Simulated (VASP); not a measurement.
# Bi (Im-3m) in VASP: single point with PBEsol

Aim: the single point of Bi with PBEsol.

Program: VASP 6.6.1. These are calculated values, not measurements. Logs are shortened: lines on timing, memory, paths and dates and some standing lists are left out, and cuts for length are marked.

## Step 1: The cell of the first run

Symmetry: Im-3m, No. 229, cubic system. Conventional cell: a = 3.655 Å, b = 3.655 Å, c = 3.655 Å, α = 90.00°, β = 90.00°, γ = 90.00°. Within 4.2 Å of Bi (site symmetry m-3m) lie 14 Bi at 3.17 to 3.66 Å.

This isn't the form of Bi at room conditions, which is rhombohedral.

## Step 2: Single point, PBEsol

Input file POSCAR:

```
Bi
1.0
   -1.8276666221      1.8276666221      1.8276666221
    1.8276666221     -1.8276666221      1.8276666221
    1.8276666221      1.8276666221     -1.8276666221
Bi
1
Direct
    0.0000000000      0.0000000000      0.0000000000
```

Input file INCAR.step1:

```
ALGO     = Normal         # electronic algorithm
EDIFF    = 1E-6           # SCF threshold, eV
ENCUT    = 400            # plane-wave cutoff, eV
GGA      = PS             # functional
GGA_COMPAT= F            
ISIF     = 2              # what is computed and relaxed
ISMEAR   = 0              # smearing method
LASPH    = T              # aspherical terms in the spheres
LCHARG   = T              # write CHGCAR
LORBIT   = 11             # projections on sites
LREAL    = F              # projectors in reciprocal space
LWAVE    = F              # write WAVECAR
NBANDS   = 14             # bands
NEDOS    = 2001           # points of the DOS
NELM     = 120            # most SCF steps
PREC     = Accurate       # precision mode
SIGMA    = 0.1            # smearing width, eV
```

Input file KPOINTS.step1:

```
k-points
0
Gamma
  16 16 16
```

Input file INCAR.step2:

```
ALGO     = Normal         # electronic algorithm
EDIFF    = 1E-6           # SCF threshold, eV
ENCUT    = 400            # plane-wave cutoff, eV
GGA      = PS             # functional
GGA_COMPAT= F            
ICHARG   = 11             # starting density
ISIF     = 2              # what is computed and relaxed
ISMEAR   = -5             # smearing method
LASPH    = T              # aspherical terms in the spheres
LCHARG   = F              # write CHGCAR
LORBIT   = 11             # projections on sites
LREAL    = F              # projectors in reciprocal space
LWAVE    = F              # write WAVECAR
NBANDS   = 14             # bands
NEDOS    = 2001           # points of the DOS
NELM     = 120            # most SCF steps
PREC     = Accurate       # precision mode
SIGMA    = 0.1            # smearing width, eV
```

Input file KPOINTS.step2:

```
k-points
0
Gamma
  24 24 24
```

Potentials or basis: VASP PAW PBE potentials, release 64 (Bi_d).

On the command line:

```sh
$ cat potpaw_PBE.64/Bi_d/POTCAR > POTCAR
$ cp INCAR.step1 INCAR
$ cp KPOINTS.step1 KPOINTS
$ mpirun -np 1 vasp_std > vasp.out
$ cp INCAR.step2 INCAR
$ cp KPOINTS.step2 KPOINTS
$ mpirun -np 1 vasp_std > vasp.out
```

OUTCAR:

```text
EDIFF = 1E-6
   ENCUT = 400
   GGA = PS
   ICHARG = 11
   ISIF = 2
   ISMEAR = -5
   LASPH = T
   LORBIT = 11
   LREAL = F
   NELM = 120
   PREC = Accurate

 ion  position               nearest neighbor table
   1  0.000  0.000  0.000-

  LATTYP: Found a body centered cubic cell.
 ALAT       =     3.6553332442

  Lattice vectors:

 A1 = (  -1.8276666221,   1.8276666221,   1.8276666221)
 A2 = (   1.8276666221,  -1.8276666221,   1.8276666221)
 A3 = (   1.8276666221,   1.8276666221,  -1.8276666221)

Analysis of symmetry for initial positions (statically):
=====================================================================
 Subroutine PRICEL returns:
 Original cell was already a primitive cell.

 Routine SETGRP: Setting up the symmetry group for a
 body centered cubic supercell.

 Subroutine GETGRP returns: Found 48 space group operations
 (whereof 48 operations were pure point group operations)
 out of a pool of 48 trial point group operations.

The static configuration has the point symmetry O_h .

Analysis of symmetry for dynamics (positions and initial velocities):
=====================================================================
 Subroutine PRICEL returns:
 Original cell was already a primitive cell.

 Routine SETGRP: Setting up the symmetry group for a
 body centered cubic supercell.

 Subroutine GETGRP returns: Found 48 space group operations
 (whereof 48 operations were pure point group operations)
 out of a pool of 48 trial point group operations.

The dynamic configuration has the point symmetry O_h .

 Subroutine INISYM returns: Found 48 space group operations
 (whereof 48 operations are pure point group operations),
 and found     1 'primitive' translations

----------------------------------------------------------------------------------------

                                     Primitive cell

  volume of cell :      24.4203

  direct lattice vectors                    reciprocal lattice vectors
    -1.827666622  1.827666622  1.827666622     0.000000000  0.273572868  0.273572868
     1.827666622 -1.827666622  1.827666622     0.273572868  0.000000000  0.273572868
     1.827666622  1.827666622 -1.827666622     0.273572868  0.273572868  0.000000000

  length of vectors
     3.165611449  3.165611449  3.165611449     0.386890461  0.386890461  0.386890461

  position of ions in fractional coordinates (direct lattice)
     0.000000000  0.000000000  0.000000000

  ion indices of the primitive-cell ions
   primitive index   ion index
                 1           1

----------------------------------------------------------------------------------------

 KPOINTS: k-points

Automatic generation of k-mesh.
 Grid dimensions read from file:
 generate k-points for:   24   24   24

 Generating k-lattice:

  Cartesian coordinates                     Fractional coordinates (reciprocal lattice)
     0.000000000  0.011398870  0.011398870     0.041666667  0.000000000  0.000000000
     0.011398870  0.000000000  0.011398870     0.000000000  0.041666667  0.000000000
     0.011398870  0.011398870  0.000000000     0.000000000  0.000000000  0.041666667

  Length of vectors
     0.016120436  0.016120436  0.016120436

  Shift w.r.t. Gamma in fractional coordinates (k-lattice)
     0.000000000  0.000000000  0.000000000

 TETIRR: Found  16469 inequivalent tetrahedra from    82944

 Subroutine IBZKPT returns following result:
 ===========================================

 Found    413 irreducible k-points:

 Following reciprocal coordinates:
            Coordinates               Weight
  0.000000  0.000000  0.000000      1.000000
  0.041667  0.000000  0.000000     12.000000
  0.083333  0.000000  0.000000     12.000000
  0.125000  0.000000  0.000000     12.000000
  0.166667  0.000000  0.000000     12.000000
  0.208333  0.000000  0.000000     12.000000
[... 16 lines left out ...]
  0.416667  0.041667  0.000000     48.000000
  0.458333  0.041667  0.000000     48.000000
 [... further k-points ...]
   k-points           NKPTS =    413   k-points in BZ     NKDIM =    413   number of bands    NBANDS=     14
   number of dos      NEDOS =   2001   number of ions     NIONS =      1
   total plane-waves  NPLWV =  13824
   dimension x,y,z NGX =    24 NGY =   24 NGZ =   24
   dimension x,y,z NGXF=    48 NGYF=   48 NGZF=   48
   ions per type =               1
   NGX,Y,Z   is equivalent  to a cutoff of  12.60, 12.60, 12.60 a.u.
   NGXF,Y,Z  is equivalent  to a cutoff of  25.21, 25.21, 25.21 a.u.
 SYSTEM =  unknown system
   PREC   = accura    normal or accurate (medium, high low for compatibility)
   ISTART =      0    job   : 0-new  1-cont  2-samecut
   ICHARG =     11    charge: 1-file 2-atom 10-const
   ISPIN  =      1    spin polarized calculation?
   LNONCOLLINEAR =      F non collinear calculations
   LSORBIT =      F    spin-orbit coupling
   LASPH  =      T    aspherical Exc in radial PAW
   ENCUT  =  400.0 eV  29.40 Ry    5.42 a.u.   5.16  5.16  5.16*2*pi/ulx,y,z
   NELM   =    120;   NELMIN=  2; NELMDL=  0     # of ELM steps
   EDIFF  = 0.1E-05   stopping-criterion for ELM
   LREAL  =      F    real-space projection
   EDIFFG = 0.1E-04   stopping-criterion for IOM
   NSW    =      0    number of steps for IOM
   IBRION =     -1    ionic relax: 0-MD 1-quasi-New 2-CG
   NFREE  =      0    steps in history (QN), initial steepest desc. (CG)
   ISIF   =      2    stress and relaxation
   ISYM   =      2    0-nonsym 1-usesym 2-fastsym
   POTIM  = 0.5000    time-step for ionic-motion
   TEBEG  =    0.0;   TEEND  =   0.0 temperature during run
   PSTRESS=    0.0 pullay stress
   NELECT =      15.0000    total number of electrons
   NUPDOWN=      -1.0000    fix difference up-down
   EMIN   =  10.00;   EMAX   =-10.00  energy-range for DOS
   EFERMI =   0.00;   METHOD = LEGACY
   ISMEAR =    -5;   SIGMA  =   0.10  broadening in eV -4-tet -1-fermi 0-gaus
   EFERMI_NEDOS =   21; number of points for ismear=-14 and -15
   IALGO  =     38    algorithm
   IMIX   =      4    mixing-type and parameters
     AMIX     =   0.40;   BMIX     =  1.00
     AMIX_MAG =   1.60;   BMIX_MAG =  1.00
  volume/ion in A,a.u.               =      24.42       164.80
  Fermi-wavevector in a.u.,A,eV,Ry     =   1.391623  2.629786 26.349242  1.936615
  Thomas-Fermi vector in A             =   2.515444
   LORBIT       =     11    0 simple, 1 ext, 2 COOP (PROOUT), +10 PAW based schemes
   GGA     = PS    functional components
   LHFCALC =     F    Hartree Fock is set to
   AEXX    =    0.0000 exact exchange contribution
   IVDW    =     0    specifies the selected vdW correction
   LEPSILON=     F    determine dielectric tensor
   LRPA    =     F    only Hartree local field effects (RPA)
 non-spin polarized calculation
 Fermi weights with tetrahedron method with Bloechl corrections
  energy-cutoff  :      400.00
  volume of cell :       24.42
 maximum number of plane-waves:       466
 NGX is ok and might be reduce to    24

 number of electron      15.0000007 magnetization

 Free energy of the ion-electron system (eV)
  ---------------------------------------------------
  ext. energy  EPLUGINS =         0.00000000
  ---------------------------------------------------
  free energy    TOTEN  =        -3.93198540 eV

  energy without entropy =       -3.93198540  energy(sigma->0) =       -3.93198540

 E-fermi :  11.1608     XC(G=0): -11.6485

 val. band max:       11.2152297681   @ k =  -0.4167   0.4167   0.2083
 cond. band min:      11.0389381334   @ k =   0.1667   0.1667   0.1667
 fundamental gap:     -0.1762916347
 Fermi energy:        11.1608084017

 k-point     1 :       0.0000    0.0000    0.0000
  band No.  band energies     occupation
      1     -12.1113      2.00000
      2     -12.1113      2.00000
      3     -12.1113      2.00000
      4     -11.8297      2.00000
      5     -11.8297      2.00000
      6      -4.3828      2.00000
      7      18.2558      0.00000
      8      18.2558      0.00000
      9      18.2558      0.00000
     10      21.5526      0.00000
     11      21.5526      0.00000
     12      21.5526      0.00000
     13      23.8881      0.00000
     14      24.6040      0.00000

 k-point     2 :       0.0417    0.0000    0.0000
  band No.  band energies     occupation
      1     -12.1130      2.00000
      2     -12.1091      2.00000
      3     -12.1039      2.00000
      4     -11.8316      2.00000
      5     -11.8299      2.00000
      6      -4.3410      2.00000
      7      17.7780      0.00000
      8      18.0952      0.00000
      9      18.1939      0.00000
     10      21.2710      0.00000
     11      21.4644      0.00000
     12      21.5125      0.00000
     13      24.1485      0.00000
     14      24.7827      0.00000

 k-point     3 :       0.0833    0.0000    0.0000
  band No.  band energies     occupation
      1     -12.1178      2.00000
      2     -12.1027      2.00000
      3     -12.0820      2.00000
      4     -11.8370      2.00000
      5     -11.8305      2.00000
      6      -4.2155      2.00000
      7      16.6198      0.00000
      8      17.6678      0.00000
      9      18.0075      0.00000
     10      20.7581      0.00000
     11      21.2419      0.00000
     12      21.4569      0.00000
     13      24.4666      0.00000
     14      25.1675      0.00000
[... 324 lines left out ...]
 k-point    23 :       0.4167    0.0417    0.0000
  band No.  band energies     occupation
      1     -12.2000      2.00000
      2     -12.0894      2.00000
      3     -11.8510      2.00000
      4     -11.8407      2.00000
      5     -11.6754      2.00000
      6      -0.1703      2.00000
      7       5.1482      2.00000
      8      13.1081      0.00000
      9      15.0502      0.00000
     10      18.4539      0.00000
     11      19.7648      0.00000
     12      24.5916      0.00000
     13      25.6083      0.00000
     14      30.3946      0.00000

 k-point    24 :       0.4583    0.0417    0.0000
  band No.  band energies     occupation
      1     -12.2032      2.00000
      2     -12.0930      2.00000
      3     -11.8477      2.00000
      4     -11.8413      2.00000
      5     -11.6597      2.00000
      6       0.2292      2.00000
      7       4.5804      2.00000
      8      12.9939      0.00000
      9      14.9717      0.00000
     10      18.4061      0.00000
     11      19.7244      0.00000
     12      25.0005      0.00000
     13      25.5061      0.00000
     14      30.3181      0.00000

 [... further k-points ...]

------------------------ aborting loop because EDIFF is reached ----------------------------------------

  FORCE on cell =-STRESS in cart. coord.  units (eV):
  Direction    XX          YY          ZZ          XY          YZ          ZX
  --------------------------------------------------------------------------------------
  -------------------------------------------------------------------------------------
  Total        2.9907691      2.9907691      2.9907691      0.0000000     -0.0000000      0.0000000
  in kB      196.2196677    196.2196677    196.2196677      0.0000000     -0.0000000      0.0000000
  external PRESSURE =     196.2196677 kB  Pullay stress =       0.0000000 kB

 VOLUME and BASIS-vectors are now :
 -----------------------------------------------------------------------------
  energy-cutoff  :      400.00
  volume of cell :       24.42
      direct lattice vectors                 reciprocal lattice vectors
    -1.827666622  1.827666622  1.827666622     0.000000000  0.273572868  0.273572868
     1.827666622 -1.827666622  1.827666622     0.273572868  0.000000000  0.273572868
     1.827666622  1.827666622 -1.827666622     0.273572868  0.273572868  0.000000000

 POSITION                                       TOTAL-FORCE (eV/Angst)
 -----------------------------------------------------------------------------------
      0.00000      0.00000      0.00000         0.000000      0.000000     -0.000000
 -----------------------------------------------------------------------------------
    total drift:                               -0.000000      0.000000     -0.000000

  FREE ENERGIE OF THE ION-ELECTRON SYSTEM (eV)
  ---------------------------------------------------
  free  energy   TOTEN  =        -3.9319853978 eV

  energy  without entropy=       -3.9319853978  energy(sigma->0) =       -3.93198540

 total charge

# of ion       s       p       d       tot
------------------------------------------
    1        1.546   1.406   9.958  12.910
```

Wall time 2.3 min (1 thread of Intel Xeon 8481C, shared host); peak memory 0.23 GiB.

What came out:

- Valence electrons inside the program's atomic spheres: Bi 12.91

Caveat: the PAW data sets were made with another functional, which shifts forces and pressure a little; spin-orbit coupling is left out, which moves the levels of the heavy elements.
